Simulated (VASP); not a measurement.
# PrYSe3 (Cmmm) in VASP: single point with PBE

Aim: the single point of PrYSe3 with PBE.

Program: VASP 6.6.1. These are calculated values, not measurements. Logs are shortened: lines on timing, memory, paths and dates and some standing lists are left out, and cuts for length are marked.

## (1) The cell of the first run

Symmetry: Cmmm, No. 65, orthorhombic system. Conventional cell: a = 5.622 Å, b = 9.464 Å, c = 5.562 Å, α = 90.00°, β = 90.00°, γ = 90.00°. Pr (site symmetry mmm) has 8 Se at 2.78 to 3.28 Å within 3.7 Å. Within 3.7 Å of Y (site symmetry mmm) lie 6 Se at 2.81 to 3.14 Å. Within 3.8 Å of Se (site symmetry m2m) lie 3 Se at 2.91 to 3.35 Å and 2 Y at 3.14 Å and 3 Pr at 3.17 to 3.28 Å. Within 3.7 Å of Se (site symmetry mmm) lie 2 Pr at 2.78 Å and 2 Y at 2.81 Å.

The cell was built from a structure type or drawn by symmetry, and may not be a known phase.

## (2) Single point, PBE

Input file INCAR:

```
SYSTEM = PrYSe3
PREC = Accurate ; ENCUT = 500
EDIFF = 1E-6 ; ISMEAR = 0
SIGMA = 0.15 ; LREAL = .False.
LASPH = .True. ; NELM = 200
ALGO = Normal ; ISIF = 2
LWAVE = .False. ; LCHARG = .True.
GGA = PE ; LELF = .True.
LVHAR = .True. ; NBANDS = 28
GGA_COMPAT = .False. ; LMAXMIX = 6
```

Input file KPOINTS:

```
regular mesh
0
Gamma
  2 2 2
  0 0 0
```

Input file POSCAR:

```
PrYSe3
1.0
    4.7320379107     -2.8108417883      0.0000000000
    4.7320379107      2.8108417883      0.0000000000
    0.0000000000      0.0000000000      5.5620420931
Pr Y Se
1 1 3
Direct
    0.5000000000      0.5000000000      0.0000000000
    0.0000000000      0.0000000000      0.5000000000
    0.1538448737      0.1538448737      0.0000000000
    0.8461551263      0.8461551263      0.0000000000
    0.5000000000      0.5000000000      0.5000000000
```

Potentials or basis: VASP PAW PBE potentials, release 64 (Pr_3, Y_sv, Se), 4f in core.

On the command line:

```
$ cat potpaw_PBE.64/Pr_3/POTCAR potpaw_PBE.64/Y_sv/POTCAR potpaw_PBE.64/Se/POTCAR > POTCAR
$ mpirun -np 1 vasp_std > vasp.out
```

OUTCAR:

```text
SYSTEM = PrYSe3
   PREC = Accurate
   ENCUT = 500
   EDIFF = 1E-6
   ISMEAR = 0
   LREAL = .False.
   LASPH = .True.
   NELM = 200
   ISIF = 2
   GGA = PE

 ion  position               nearest neighbor table
   1  0.500  0.500  0.000-   5 2.78   5 2.78   3 3.17   3 3.17   4 3.17   4 3.17   3 3.28   4 3.28
                             2 3.95   2 3.95   2 3.95   2 3.95
   2  0.000  0.000  0.500-   5 2.81   5 2.81   3 3.14   4 3.14   3 3.14   4 3.14   1 3.95   1 3.95
                             1 3.95   1 3.95
   3  0.154  0.154  0.000-   2 3.14   2 3.14   1 3.17   1 3.17   1 3.28
   4  0.846  0.846  0.000-   2 3.14   2 3.14   1 3.17   1 3.17   1 3.28
   5  0.500  0.500  0.500-   1 2.78   1 2.78   2 2.81   2 2.81

  LATTYP: Found a base centered orthorhombic cell.
 ALAT       =     5.6216835766
 B/A-ratio  =     1.6834949339
 C/A-ratio  =     0.9893908146

  Lattice vectors:

 A1 = (  -4.7320379107,  -2.8108417883,   0.0000000000)
 A2 = (   4.7320379107,  -2.8108417883,   0.0000000000)
 A3 = (   0.0000000000,   0.0000000000,   5.5620420931)

Analysis of symmetry for initial positions (statically):
=====================================================================
 Subroutine PRICEL returns:
 Original cell was already a primitive cell.

 Routine SETGRP: Setting up the symmetry group for a
 base centered orthorhombic supercell.

 Subroutine GETGRP returns: Found  8 space group operations
 (whereof  8 operations were pure point group operations)
 out of a pool of  8 trial point group operations.

The static configuration has the point symmetry D_2h.

Analysis of symmetry for dynamics (positions and initial velocities):
=====================================================================
 Subroutine PRICEL returns:
 Original cell was already a primitive cell.

 Routine SETGRP: Setting up the symmetry group for a
 base centered orthorhombic supercell.

 Subroutine GETGRP returns: Found  8 space group operations
 (whereof  8 operations were pure point group operations)
 out of a pool of  8 trial point group operations.

The dynamic configuration has the point symmetry D_2h.

 Subroutine INISYM returns: Found  8 space group operations
 (whereof  8 operations are pure point group operations),
 and found     1 'primitive' translations

[... 79 lines left out ...]
   ENCUT  =  500.0 eV  36.75 Ry    6.06 a.u.  10.03 10.03 10.14*2*pi/ulx,y,z
   NELM   =    200;   NELMIN=  2; NELMDL= -5     # of ELM steps
   EDIFF  = 0.1E-05   stopping-criterion for ELM
   LREAL  =      F    real-space projection
   EDIFFG = 0.1E-04   stopping-criterion for IOM
   NSW    =      0    number of steps for IOM
   IBRION =     -1    ionic relax: 0-MD 1-quasi-New 2-CG
   NFREE  =      0    steps in history (QN), initial steepest desc. (CG)
   ISIF   =      2    stress and relaxation
   ISYM   =      2    0-nonsym 1-usesym 2-fastsym
   POTIM  = 0.5000    time-step for ionic-motion
   TEBEG  =    0.0;   TEEND  =   0.0 temperature during run
   PSTRESS=    0.0 pullay stress
   NELECT =      40.0000    total number of electrons
   NUPDOWN=      -1.0000    fix difference up-down
   EMIN   =  10.00;   EMAX   =-10.00  energy-range for DOS
   EFERMI =   0.00;   METHOD = LEGACY
   ISMEAR =     0;   SIGMA  =   0.15  broadening in eV -4-tet -1-fermi 0-gaus
   EFERMI_NEDOS =   21; number of points for ismear=-14 and -15
   IALGO  =     38    algorithm
   IMIX   =      4    mixing-type and parameters
     AMIX     =   0.40;   BMIX     =  1.00
     AMIX_MAG =   1.60;   BMIX_MAG =  1.00
  volume/ion in A,a.u.               =      29.59       199.70
  Fermi-wavevector in a.u.,A,eV,Ry     =   1.058551  2.000372 15.245745  1.120531
  Thomas-Fermi vector in A             =   2.193865
   LORBIT       =      0    0 simple, 1 ext, 2 COOP (PROOUT), +10 PAW based schemes
   GGA     = PE    functional components
   LHFCALC =     F    Hartree Fock is set to
   AEXX    =    0.0000 exact exchange contribution
   IVDW    =     0    specifies the selected vdW correction
   LEPSILON=     F    determine dielectric tensor
   LRPA    =     F    only Hartree local field effects (RPA)
 non-spin polarized calculation
 Gauss-broadening in eV      SIGMA  =   0.15
  energy-cutoff  :      500.00
  volume of cell :      147.96
 maximum number of plane-waves:      3800
   NGX = 21   NGY = 21   NGZ = 21

 number of electron      39.9999999 magnetization

 Free energy of the ion-electron system (eV)
  ---------------------------------------------------
  ext. energy  EPLUGINS =         0.00000000
  ---------------------------------------------------
  free energy    TOTEN  =       -28.78744919 eV

  energy without entropy =      -28.77248075  energy(sigma->0) =      -28.77996497

 E-fermi :   3.1329     XC(G=0):  -9.0374

 val. band max:        3.0402398852   @ k =   0.5000   0.5000   0.0000
 cond. band min:       3.2236279630   @ k =   0.0000   0.0000   0.5000
 fundamental gap:      0.1833880778
 Fermi energy:         3.1329320033

 k-point     1 :       0.0000    0.0000    0.0000
  band No.  band energies     occupation
      1     -40.5916      2.00000
      2     -33.0448      2.00000
      3     -20.6921      2.00000
      4     -20.5335      2.00000
      5     -20.3911      2.00000
      6     -15.2900      2.00000
[... 175 lines left out ...]
     27       6.1380      0.00000
     28       7.0797      0.00000

------------------------ aborting loop because EDIFF is reached ----------------------------------------

  FORCE on cell =-STRESS in cart. coord.  units (eV):
  Direction    XX          YY          ZZ          XY          YZ          ZX
  --------------------------------------------------------------------------------------
  -------------------------------------------------------------------------------------
  Total        0.3649974      0.0972515      0.1706816      0.0000000      0.0000000      0.0000000
  in kB        3.9523144      1.0530714      1.8481972      0.0000000      0.0000000      0.0000000
  external PRESSURE =       2.2845277 kB  Pullay stress =       0.0000000 kB

 VOLUME and BASIS-vectors are now :
 -----------------------------------------------------------------------------
  energy-cutoff  :      500.00
  volume of cell :      147.96
      direct lattice vectors                 reciprocal lattice vectors
     4.732037911 -2.810841788  0.000000000     0.105662721 -0.177882655  0.000000000
     4.732037911  2.810841788  0.000000000     0.105662721  0.177882655  0.000000000
     0.000000000  0.000000000  5.562042093     0.000000000  0.000000000  0.179790081

 POSITION                                       TOTAL-FORCE (eV/Angst)
 -----------------------------------------------------------------------------------
      4.73204      0.00000      0.00000         0.000000      0.000000      0.000000
      0.00000      0.00000      2.78102        -0.000000     -0.000000      0.000000
      1.45600      0.00000      0.00000        -0.000649     -0.000000      0.000000
      8.00808      0.00000      0.00000         0.000649     -0.000000      0.000000
      4.73204      0.00000      2.78102         0.000000     -0.000000      0.000000
 -----------------------------------------------------------------------------------
    total drift:                                0.000000      0.000000      0.000000

  FREE ENERGIE OF THE ION-ELECTRON SYSTEM (eV)
  ---------------------------------------------------
  free  energy   TOTEN  =       -28.7874491923 eV

  energy  without entropy=      -28.7724807459  energy(sigma->0) =      -28.77996497
```

OSZICAR:

```text
N       E                     dE             d eps       ncg     rms          rms(c)
DAV:   1     0.245020552933E+03    0.24502E+03   -0.17912E+04   336   0.124E+03
DAV:   2    -0.112514938309E+02   -0.25627E+03   -0.25036E+03   408   0.281E+02
DAV:   3    -0.301375169852E+02   -0.18886E+02   -0.18735E+02   520   0.635E+01
DAV:   4    -0.311316819168E+02   -0.99416E+00   -0.99195E+00   528   0.124E+01
DAV:   5    -0.311590748627E+02   -0.27393E-01   -0.27390E-01   504   0.156E+00    0.204E+01
DAV:   6    -0.290743606152E+02    0.20847E+01   -0.47211E+00   424   0.712E+00    0.166E+01
DAV:   7    -0.287924173908E+02    0.28194E+00   -0.19200E+00   500   0.504E+00    0.101E+01
DAV:   8    -0.287891250537E+02    0.32923E-02   -0.31030E-01   452   0.220E+00    0.831E-01
DAV:   9    -0.287857189144E+02    0.34061E-02   -0.29623E-02   440   0.621E-01    0.290E-01
DAV:  10    -0.287869681179E+02   -0.12492E-02   -0.35913E-03   432   0.272E-01    0.233E-01
DAV:  11    -0.287873933246E+02   -0.42521E-03   -0.88101E-04   404   0.136E-01    0.140E-01
DAV:  12    -0.287874042927E+02   -0.10968E-04   -0.15827E-04   480   0.511E-02    0.289E-02
DAV:  13    -0.287874446427E+02   -0.40350E-04   -0.53956E-05   376   0.281E-02    0.154E-02
DAV:  14    -0.287874486797E+02   -0.40370E-05   -0.66111E-06   396   0.104E-02    0.291E-03
DAV:  15    -0.287874491923E+02   -0.51265E-06   -0.14789E-06   320   0.495E-03
   1 F= -.28787449E+02 E0= -.28779965E+02  d E =-.149684E-01
```

stdout:

```text
POSCAR found type information on POSCAR PrY Se
 POSCAR found :  3 types and       5 ions
 scaLAPACK will be used
 LDA part: xc-table for (Slater+PW92), standard interpolation
 POSCAR, INCAR and KPOINTS ok, starting setup
 FFT: planning ... GRIDC
 FFT: planning ... GRID_SOFT
 FFT: planning ... GRID
 WAVECAR not read
 entering main loop
```

Run time: 45 s. Hardware: 1 thread of AMD EPYC 7R43 (Zen 3), shared host; peak memory 0.21 GiB.

Results:

- Free energy: -28.7874 eV
- Pressure: 0.2 GPa
- Band gap on the k mesh: zero (bands 20 and 21 overlap by 0.18 eV)

Caveat: the k points lie up to 0.65 Å⁻¹ apart; spin-orbit coupling is left out, which moves the levels of the heavy elements; the 4f electrons are frozen in the core, so they carry no moment and show no levels; the run has no spin polarisation.
